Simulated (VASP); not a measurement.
Set up this calculation in VASP 6.6.1, as the native input.

```
Task                   : single point
Functional             : PBE
Potentials or basis    : VASP PAW PBE potentials, release 64 (Cd, Se)
Cutoff                 : 500 eV
k mesh                 : 8 × 6 × 8
Occupations            : gaussian, width 0.02 eV
Spin                   : no spin polarisation
Dipole correction      : no
Further INCAR settings : ALGO = Normal; EDIFF = 1e-06; NBANDS = 26
```

The structure of CdSe lies in POSCAR:

```
CdSe
1.0
    4.1909898961      0.0000000000      0.0000000000
    0.0000000000      5.9269547539      0.0000000000
    0.0000000000      0.0000000000      4.5761098943
Cd Se
2 2
Direct
    0.0000000000     -0.0100328052      0.0000000000
    0.5000000000      0.4899671948      0.5000000000
    0.5000000000      0.2600328052      0.0000000000
    0.0000000000      0.7600328052      0.5000000000
```

The input as run:

INCAR

```
PREC = Accurate
ENCUT = 500
EDIFF = 1E-6
ISMEAR = 0
SIGMA = 0.02
LREAL = F
LASPH = T
NELM = 120
ALGO = Normal
ISIF = 2
LWAVE = F
LCHARG = F
GGA = PE
NBANDS = 26
GGA_COMPAT = F
```

KPOINTS

```
Automatic mesh
0
Gamma
  8 6 8
```

Potentials or basis: VASP PAW PBE potentials, release 64 (Cd, Se).

Launch:

```sh
$ cat potpaw_PBE.64/Cd/POTCAR potpaw_PBE.64/Se/POTCAR > POTCAR
$ mpirun -np 1 vasp_std > vasp.out
```

It gave:

```json
{
  "Pressure": "2.3 GPa",
  "Largest force": "0.009 eV/Å",
  "Band gap on the k mesh": "0.40 eV"
}
```

Caveat: semilocal functionals underestimate gaps, and a narrow one can read as zero.

Wall time 4.8 min on 1 thread of AMD EPYC 7R13, with other jobs on the host, peak memory 0.39 GiB.
